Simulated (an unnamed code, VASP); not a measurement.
# Co in VASP and in the unnamed code

```
Co
1.0
     2.45585    0.00000    0.00000
     0.00000    3.96812    0.00000
     0.00000    0.00000   26.34311
Co
12
Direct
  0.00000 0.75000 0.28470
  0.50000 0.25000 0.31162
  0.50000 0.75000 0.36544
  0.00000 0.25000 0.39235
  0.00000 0.75000 0.44618
  0.50000 0.25000 0.47309
  0.50000 0.75000 0.52691
  0.00000 0.25000 0.55382
  0.00000 0.75000 0.60765
  0.50000 0.25000 0.63456
  0.50000 0.75000 0.68838
  0.00000 0.25000 0.71530
```

Alike in both runs: task single point; functional PBEsol; k mesh 14 × 9 × 1; occupations gaussian, width 0.1 eV; collinear spin.

|  | VASP | unnamed code |
| --- | --- | --- |
| version | VASP 6.6.1 | unnamed code |
| potentials or method | VASP PAW PBE potentials, release 64 (Co) | scalar-relativistic, plane waves, PAW |
| plane-wave cutoff (eV) | 520 | 420 |
| valence electrons in the cell | 108 | 204 |

```tsv
	VASP	unnamed code	unnamed code less VASP
gap on the k mesh at the Fermi level (eV)	none	none	-
rms of the force components (eV/Å)	0.154	0.152	-0.0015
net moment per atom (μB)	1.62	1.62	+0.008
size of the moment on the site where the two differ most (μB)	1.55	1.62	+0.065
work function, face that differs most (eV)	4.78	4.80	+0.015
```

VASP's potentials were made for PBE, not for PBEsol. Site moments also hang on the region over which each program counts them. Atom by atom the forces differ by 0.008 eV/Å (rms over components). A gap of «none» marks a metal or a gap that the smearing closes. VASP's potentials hold 108 valence electrons a cell and the unnamed code's 204, so a difference there can come from the potentials and not from the codes. The unnamed code's warnings: xc potential rough in thin density.

Cost of the runs:

- unnamed code: 7.8 min of wall time on 2 threads of an Arm Neoverse V1, started by `dft run input.yaml --threads 2 --pin off --max-ram 5120MiB --backend cpu --events-out ev --progress --plain --runs-dir out`.

Each run was timed once on a host shared with other jobs, which can slow it. A time includes anything else that the run computed. The unnamed code was a development build.
